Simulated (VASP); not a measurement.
# C in VASP: notebook

Runs on C. Level: PBE. Tasks: single point.

Program: VASP 6.6.1. These are calculated values, not measurements. Logs are shortened: lines on timing, memory, paths and dates and some standing lists are left out, and cuts for length are marked.

## Step 1: The cell of the first run

The cell holds a slab with vacuum, 2 atoms: a = 2.467 Å, b = 2.467 Å, c = 23.800 Å, α = 90.00°, β = 90.00°, γ = 120.00°.

## Step 2: Single point, PBE

Input file INCAR:

```
ALGO = Normal
DIPOL = 0.5 0.5 0.462
EDIFF = 1E-6
ENCUT = 520
GGA = PE
GGA_COMPAT = F
IDIPOL = 3
ISIF = 2
ISMEAR = -1
LASPH = T
LCHARG = F
LDIPOL = T
LREAL = F
LWAVE = F
NBANDS = 11
NELM = 120
NELMDL = -8
PREC = Accurate
SIGMA = 0.05
```

Input file KPOINTS:

```
k-points
0
Gamma
  21 21 1
```

Input file POSCAR:

```
C
1.0
    2.4665109626      0.0000000000      0.0000000000
   -1.2332554813      2.1360611523      0.0000000000
    0.0000000000      0.0000000000     23.8000000000
C
2
Direct
    0.3333333333      0.6666666667      0.4621848740
    0.6666666667      0.3333333333      0.4621848740
```

Potentials or basis: VASP PAW PBE potentials, release 64 (C).

Started as:

```bash
> cat potpaw_PBE.64/C/POTCAR > POTCAR
> mpirun -np 1 vasp_std > vasp.out
```

OUTCAR:

```text
EDIFF = 1E-6
   ENCUT = 520
   GGA = PE
   ISIF = 2
   ISMEAR = -1
   LASPH = T
   LREAL = F
   NELM = 120
   NELMDL = -8
   PREC = Accurate

 ion  position               nearest neighbor table
   1  0.333  0.667  0.462-   2 1.42   2 1.42   2 1.42
   2  0.667  0.333  0.462-   1 1.42   1 1.42   1 1.42

  LATTYP: Found a hexagonal cell.
 ALAT       =     2.4665109626
 C/A-ratio  =     9.6492577414

  Lattice vectors:

 A1 = (   2.4665109626,   0.0000000000,   0.0000000000)
 A2 = (  -1.2332554813,   2.1360611523,   0.0000000000)
 A3 = (   0.0000000000,   0.0000000000,  23.8000000000)

Analysis of symmetry for initial positions (statically):
=====================================================================
 Subroutine PRICEL returns:
 Original cell was already a primitive cell.

 Routine SETGRP: Setting up the symmetry group for a
 hexagonal supercell.

 Subroutine GETGRP returns: Found 24 space group operations
 (whereof 12 operations were pure point group operations)
 out of a pool of 24 trial point group operations.

The static configuration has the point symmetry C_6v.
 The point group associated with its full space group is D_6h.

Analysis of symmetry for dynamics (positions and initial velocities):
=====================================================================
 Subroutine PRICEL returns:
 Original cell was already a primitive cell.

 Routine SETGRP: Setting up the symmetry group for a
 hexagonal supercell.

 Subroutine GETGRP returns: Found 24 space group operations
 (whereof 12 operations were pure point group operations)
 out of a pool of 24 trial point group operations.

The dynamic configuration has the point symmetry C_6v.
 The point group associated with its full space group is D_6h.

 Subroutine INISYM returns: Found 24 space group operations
 (whereof 12 operations are pure point group operations),
 and found     1 'primitive' translations

----------------------------------------------------------------------------------------

                                     Primitive cell

  volume of cell :     125.3931

  direct lattice vectors                    reciprocal lattice vectors
     2.466510963  0.000000000  0.000000000     0.405430998  0.234075696  0.000000000
    -1.233255481  2.136061152  0.000000000     0.000000000  0.468151391  0.000000000
     0.000000000  0.000000000 23.800000000     0.000000000  0.000000000  0.042016807

  length of vectors
     2.466510963  2.466510963 23.800000000     0.468151391  0.468151391  0.042016807

  position of ions in fractional coordinates (direct lattice)
     0.333333333  0.666666667  0.462184874
     0.666666667  0.333333333  0.462184874

  ion indices of the primitive-cell ions
   primitive index   ion index
                 1           1
                 2           2

----------------------------------------------------------------------------------------

 KPOINTS: k-points

Automatic generation of k-mesh.
 Grid dimensions read from file:
 generate k-points for:   21   21    1

 Generating k-lattice:

  Cartesian coordinates                     Fractional coordinates (reciprocal lattice)
     0.019306238  0.011146462  0.000000000     0.047619048  0.000000000  0.000000000
     0.000000000  0.022292923  0.000000000     0.000000000  0.047619048  0.000000000
     0.000000000  0.000000000  0.042016807     0.000000000  0.000000000  1.000000000

  Length of vectors
     0.022292923  0.022292923  0.042016807

  Shift w.r.t. Gamma in fractional coordinates (k-lattice)
     0.000000000  0.000000000  0.000000000

 Subroutine IBZKPT returns following result:
 ===========================================

 Found     48 irreducible k-points:

 Following reciprocal coordinates:
            Coordinates               Weight
  0.000000  0.000000  0.000000      1.000000
  0.047619 -0.000000  0.000000      6.000000
  0.095238  0.000000  0.000000      6.000000
  0.142857  0.000000  0.000000      6.000000
  0.190476  0.000000  0.000000      6.000000
  0.238095  0.000000  0.000000      6.000000
[... 16 lines left out ...]
  0.142857  0.095238  0.000000     12.000000
  0.190476  0.095238  0.000000     12.000000
 [... further k-points ...]
   k-points           NKPTS =     48   k-points in BZ     NKDIM =     48   number of bands    NBANDS=     11
   number of dos      NEDOS =    301   number of ions     NIONS =      2
   total plane-waves  NPLWV =  58320
   dimension x,y,z NGX =    18 NGY =   18 NGZ =  180
   dimension x,y,z NGXF=    36 NGYF=   36 NGZF=  360
   ions per type =               2
   NGX,Y,Z   is equivalent  to a cutoff of  12.13, 12.13, 12.57 a.u.
   NGXF,Y,Z  is equivalent  to a cutoff of  24.26, 24.26, 25.15 a.u.
 SYSTEM =  unknown system
   PREC   = accura    normal or accurate (medium, high low for compatibility)
   ISTART =      0    job   : 0-new  1-cont  2-samecut
   ICHARG =      2    charge: 1-file 2-atom 10-const
   ISPIN  =      1    spin polarized calculation?
   LNONCOLLINEAR =      F non collinear calculations
   LSORBIT =      F    spin-orbit coupling
   LASPH  =      T    aspherical Exc in radial PAW
   ENCUT  =  520.0 eV  38.22 Ry    6.18 a.u.   4.59  4.59 44.25*2*pi/ulx,y,z
   NELM   =    120;   NELMIN=  2; NELMDL= -8     # of ELM steps
   EDIFF  = 0.1E-05   stopping-criterion for ELM
   LREAL  =      F    real-space projection
   EDIFFG = 0.1E-04   stopping-criterion for IOM
   NSW    =      0    number of steps for IOM
   IBRION =     -1    ionic relax: 0-MD 1-quasi-New 2-CG
   NFREE  =      0    steps in history (QN), initial steepest desc. (CG)
   ISIF   =      2    stress and relaxation
   ISYM   =      2    0-nonsym 1-usesym 2-fastsym
   POTIM  = 0.5000    time-step for ionic-motion
   TEBEG  =    0.0;   TEEND  =   0.0 temperature during run
   PSTRESS=    0.0 pullay stress
   NELECT =       8.0000    total number of electrons
   NUPDOWN=      -1.0000    fix difference up-down
   EMIN   =  10.00;   EMAX   =-10.00  energy-range for DOS
   EFERMI =   0.00;   METHOD = LEGACY
   ISMEAR =    -1;   SIGMA  =   0.05  broadening in eV -4-tet -1-fermi 0-gaus
   EFERMI_NEDOS =   21; number of points for ismear=-14 and -15
   IALGO  =     38    algorithm
   IMIX   =      4    mixing-type and parameters
     AMIX     =   0.40;   BMIX     =  1.00
     AMIX_MAG =   1.60;   BMIX_MAG =  1.00
  volume/ion in A,a.u.               =      62.70       423.10
  Fermi-wavevector in a.u.,A,eV,Ry     =   0.654154  1.236173  5.822177  0.427918
  Thomas-Fermi vector in A             =   1.724622
   LORBIT       =      0    0 simple, 1 ext, 2 COOP (PROOUT), +10 PAW based schemes
   GGA     = PE    functional components
   LHFCALC =     F    Hartree Fock is set to
   AEXX    =    0.0000 exact exchange contribution
   IVDW    =     0    specifies the selected vdW correction
   LEPSILON=     F    determine dielectric tensor
   LRPA    =     F    only Hartree local field effects (RPA)
 non-spin polarized calculation
  energy-cutoff  :      520.00
  volume of cell :      125.39
 maximum number of plane-waves:      3422
   NGX =  9   NGY =  9   NGZ = 89

 dipolmoment           0.000000      0.000000     -0.000000 electrons x Angstroem

 number of electron       7.9999998 magnetization

 dipolmoment           0.000000      0.000000      0.000001 electrons x Angstroem

 Free energy of the ion-electron system (eV)
  ---------------------------------------------------
  ext. energy  EPLUGINS =         0.00000000
  ---------------------------------------------------
  free energy    TOTEN  =       -18.45117694 eV

  energy without entropy =      -18.45054821  energy(sigma->0) =      -18.45086258

 E-fermi :  -2.9847     XC(G=0):  -1.8287

 val. band max:       -3.7569269527   @ k =   0.3333   0.2857   0.0000
 cond. band min:      -2.9847203615   @ k =   0.3333   0.3333   0.0000
 fundamental gap:      0.7722065912
 Fermi energy:        -2.9847204206

 k-point     1 :       0.0000    0.0000    0.0000
  band No.  band energies     occupation
      1     -22.5021      2.00000
      2     -10.5976      2.00000
      3      -6.0311      2.00000
      4      -6.0311      2.00000
      5       0.2790      0.00000
      6       1.0553      0.00000
      7       1.3396      0.00000
      8       1.9225      0.00000
      9       2.2745      0.00000
     10       3.8385      0.00000
     11       5.3166      0.00000

 k-point     2 :       0.0476   -0.0000    0.0000
  band No.  band energies     occupation
      1     -22.4486      2.00000
      2     -10.5336      2.00000
      3      -6.2512      2.00000
      4      -6.1469      2.00000
      5       0.3517      0.00000
      6       1.1291      0.00000
      7       1.4142      0.00000
      8       1.9967      0.00000
      9       2.3485      0.00000
     10       3.4471      0.00000
     11       3.9117      0.00000

 k-point     3 :       0.0952    0.0000    0.0000
  band No.  band energies     occupation
      1     -22.2880      2.00000
      2     -10.3422      2.00000
      3      -6.8685      2.00000
      4      -6.4638      2.00000
      5       0.5697      0.00000
      6       1.3501      0.00000
      7       1.6382      0.00000
      8       2.2191      0.00000
      9       2.5708      0.00000
     10       3.6681      0.00000
     11       4.1313      0.00000
[... 267 lines left out ...]
 k-point    23 :       0.1429    0.0952    0.0000
  band No.  band energies     occupation
      1     -21.4897      2.00000
      2      -9.3977      2.00000
      3      -9.0669      2.00000
      4      -7.9334      2.00000
      5       1.6601      0.00000
      6       2.4525      0.00000
      7       2.7578      0.00000
      8       3.3300      0.00000
      9       3.6825      0.00000
     10       4.7693      0.00000
     11       5.2283      0.00000

 k-point    24 :       0.1905    0.0952    0.0000
  band No.  band energies     occupation
      1     -21.0146      2.00000
      2     -10.1613      2.00000
      3      -8.8429      2.00000
      4      -8.5063      2.00000
      5       2.3131      0.00000
      6       3.1077      0.00000
      7       3.4295      0.00000
      8       3.9875      0.00000
      9       4.3024      0.00000
     10       4.3488      0.00000
     11       5.4332      0.00000

 [... further k-points ...]

------------------------ aborting loop because EDIFF is reached ----------------------------------------

 vacuum level on the upper side and lower side of the slab       (xc-potential included)        -0.010        -0.010

  FORCE on cell =-STRESS in cart. coord.  units (eV):
  Direction    XX          YY          ZZ          XY          YZ          ZX
  --------------------------------------------------------------------------------------
  -------------------------------------------------------------------------------------
  Total        0.0759964      0.0759964     -0.0106851      0.0000000      0.0000000      0.0000000
  in kB        0.9710238      0.9710238     -0.1365257      0.0000000      0.0000000      0.0000000
  external PRESSURE =       0.6018406 kB  Pullay stress =       0.0000000 kB

 VOLUME and BASIS-vectors are now :
 -----------------------------------------------------------------------------
  energy-cutoff  :      520.00
  volume of cell :      125.39
      direct lattice vectors                 reciprocal lattice vectors
     2.466510963  0.000000000  0.000000000     0.405430998  0.234075696  0.000000000
    -1.233255481  2.136061152  0.000000000     0.000000000  0.468151391  0.000000000
     0.000000000  0.000000000 23.800000000     0.000000000  0.000000000  0.042016807

 POSITION                                       TOTAL-FORCE (eV/Angst)
 -----------------------------------------------------------------------------------
     -0.00000      1.42404     11.00000         0.000000      0.000000      0.000000
      1.23326      0.71202     11.00000        -0.000000     -0.000000     -0.000000
 -----------------------------------------------------------------------------------
    total drift:                               -0.000000     -0.000000      0.000005

  FREE ENERGIE OF THE ION-ELECTRON SYSTEM (eV)
  ---------------------------------------------------
  free  energy   TOTEN  =       -18.4511769416 eV

  energy  without entropy=      -18.4505482149  energy(sigma->0) =      -18.45086258

 vacuum level on the upper side and lower side of the slab         1.252         1.252
```

It took 65 s on 1 thread of Intel Xeon 8481C, shared host; peak memory 0.24 GiB.

What came out:

| Quantity | Value |
| --- | --- |
| Free energy | -18.4512 eV |
| Band gap on the k mesh | zero (filled and empty bands touch) |

Levels at points of the mesh, in eV from the Fermi level:
| k point | band 1 | band 2 | band 3 | band 4 | band 5 | band 6 | band 7 | band 8 |
| --- | --- | --- | --- | --- | --- | --- | --- | --- |
| (0.00, 0.00, 0.00) | -19.52 | -7.61 | -3.05 | -3.05 | 3.26 | 4.04 | 4.32 | 4.91 |

## Step 3: Single point, PBE (plane stretched by 0.95)

Input file INCAR:

```
SYSTEM = C
PREC = Accurate ; ENCUT = 520
EDIFF = 1E-6 ; ISMEAR = -1
SIGMA = 0.05 ; LREAL = .False.
LASPH = .True. ; NELM = 120
ALGO = Normal ; ISIF = 2
LWAVE = .False. ; LCHARG = .False.
LDIPOL = .True. ; IDIPOL = 3
DIPOL = 0.5 0.5 0.500 ; GGA = PE
NBANDS = 11 ; GGA_COMPAT = .False.
NELMDL = -8
```

Input file KPOINTS:

```
regular mesh
0
Gamma
  21 21 1
  0 0 0
```

Input file POSCAR:

```
C
1.0
    2.3431854144      0.0000000000      0.0000000000
   -1.1715927072      2.0292580947      0.0000000000
    0.0000000000      0.0000000000     16.0000000000
C
2
Direct
    0.3333333333      0.6666666667      0.5000000000
    0.6666666667      0.3333333333      0.5000000000
```

Potentials or basis: VASP PAW PBE potentials, release 64 (C).

Started as:

```bash
> cat potpaw_PBE.64/C/POTCAR > POTCAR
> mpirun -np 1 vasp_std > vasp.out
```

Wall time 60 s (1 thread of Intel Xeon 8481C, shared host); peak memory 0.19 GiB.

Results (log left out):

```
Free energy            : -18.0532 eV
Band gap on the k mesh : zero (filled and empty bands touch)
```

Levels at points of the mesh, in eV from the Fermi level:
```csv
k point,band 1,band 2,band 3,band 4,band 5,band 6,band 7,band 8,band 9
"(0.00, 0.00, 0.00)",-20.78,-8.71,-2.95,-2.95,2.75,3.64,4.10,5.73,6.38
```

Caveat: the cell differs from its parent crystal (plane stretched by 0.95).

The gap in the log of VASP goes by the Fermi energy; the results here count the filled bands.